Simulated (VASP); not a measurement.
Write the native input for VASP 6.6.1 that does the following.

```yaml
Task: single point
Functional: PBE
Potentials_or_basis: VASP PAW PBE potentials, release 64 (Nb_sv)
Cutoff: 500 eV
k_mesh: 18 × 18 × 18
Occupations: gaussian, width 0.1 eV
Spin: non-collinear spin, zero start, spin-orbit coupling
Starting_moments: "[[0.0, 0.0, 0.0]] μB"
Dipole_correction: no
Further_INCAR_settings: ALGO = Normal; EDIFF = 1e-06; NBANDS = 24
```

The structure of Nb lies in POSCAR:

```
Nb
1.0
   -1.6556536874      1.6556536874      1.6556536874
    1.6556536874     -1.6556536874      1.6556536874
    1.6556536874      1.6556536874     -1.6556536874
Nb
1
Direct
    0.0000000000      0.0000000000      0.0000000000
```

The input as run:

INCAR

```
PREC = Accurate
ENCUT = 500
EDIFF = 1E-6
ISMEAR = 0
SIGMA = 0.1
LREAL = False
LASPH = True
NELM = 200
ALGO = Normal
ISIF = 2
LWAVE = False
LCHARG = True
LNONCOLLINEAR = True
MAGMOM = 0 0 0
LORBIT = 11
LSORBIT = True
GGA_COMPAT = False
LORBMOM = True
LMAXMIX = 4
GGA = PE
LVHAR = True
NBANDS = 24
```

KPOINTS

```
regular mesh
0
Gamma
  18 18 18
```

Potentials or basis: VASP PAW PBE potentials, release 64 (Nb_sv).

Launch:

```bash
$ cat potpaw_PBE.64/Nb_sv/POTCAR > POTCAR
$ mpirun -np 1 vasp_ncl > vasp.out
```

It gave:

* Pressure: -0.4 GPa
* Net moment: 0.00 μB per cell
* Valence electrons inside the program's atomic spheres: Nb 10.71

It took 6 min on 1 thread of Oxide Virtual Turin-like Processor (shared host), peak memory 0.24 GiB.
